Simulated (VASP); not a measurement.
Here is a VASP 6.6.1 calculation.

INCAR

```
SYSTEM = B10Pt
PREC = Accurate
ENCUT = 640
EDIFF = 1E-7
ISMEAR = 0
SIGMA = 0.1
LREAL = .FALSE.
LASPH = .TRUE.
NELM = 120
ALGO = Normal
ISIF = 3
LWAVE = .FALSE.
LCHARG = .FALSE.
GGA = PE
IBRION = 2
NSW = 90
EDIFFG = -0.04
GGA_COMPAT = .FALSE.
NELMIN = 4
KPAR = 8
```

KPOINTS

```
Automatic mesh
0
G
  6 6 4
  0 0 0
```

The input POSCAR:

```
B10Pt
1.0
    4.9289799800      0.0000000000      0.0000000000
   -2.4644899900      4.2686218800      0.0000000000
    0.0000000000      0.0000000000      4.6465301200
B Pt
10 1
Direct
    0.3333333300      0.6666666700      0.5000000000
    0.6666666700      0.3333333300      0.5000000000
    0.4291831800      0.1792629200      0.5000000000
    0.8207370800      0.2499202500      0.5000000000
    0.7500797500      0.5708168200      0.5000000000
    0.1792629200      0.4291831800      0.5000000000
    0.2499202500      0.8207370800      0.5000000000
    0.5708168200      0.7500797500      0.5000000000
    0.3333333300      0.6666666700      0.0000000000
    0.6666666700      0.3333333300      0.0000000000
    0.0000000000      0.0000000000      0.5000000000
```

Potentials or basis: VASP PAW PBE potentials, release 64 (B, Pt).

Command:

```console
$ cat potpaw_PBE.64/B/POTCAR potpaw_PBE.64/Pt/POTCAR > POTCAR
$ mpirun -np 8 vasp_std > vasp.out
```

Problem. What does it give for the band gap on the k mesh?

Solution. Zero (bands 20 and 21 overlap by 3.40 eV).

Problem. Predict the relaxed volume.

Solution. 10.36 Å³/atom.

Final structure:
```
CELL_PARAMETERS angstrom
6.51054 0.00000 0.00000
-3.25527 5.63829 0.00000
0.00000 0.00000 3.10518
ATOMIC_POSITIONS crystal
B 0.33333 0.66667 0.50000
B 0.66667 0.33333 0.50000
B 0.62877 0.77641 0.50000
B 0.22359 0.85235 0.50000
B 0.14765 0.37123 0.50000
B 0.77641 0.62877 0.50000
B 0.85235 0.22359 0.50000
B 0.37123 0.14765 0.50000
B 0.33333 0.66667 0.00000
B 0.66667 0.33333 0.00000
Pt 0.00000 0.00000 0.50000
```

Caveat: the volume moved by over 15 % at a fixed basis, so the end points are rough; spin-orbit coupling is left out, which moves the levels of the heavy elements.

The PBE cell relaxation behind this (11 atoms in its input) took 17 min (wall time) on 8 MPI ranks of AMD EPYC 7R13 (Zen 3). The host was shared with other jobs, which can slow a run.
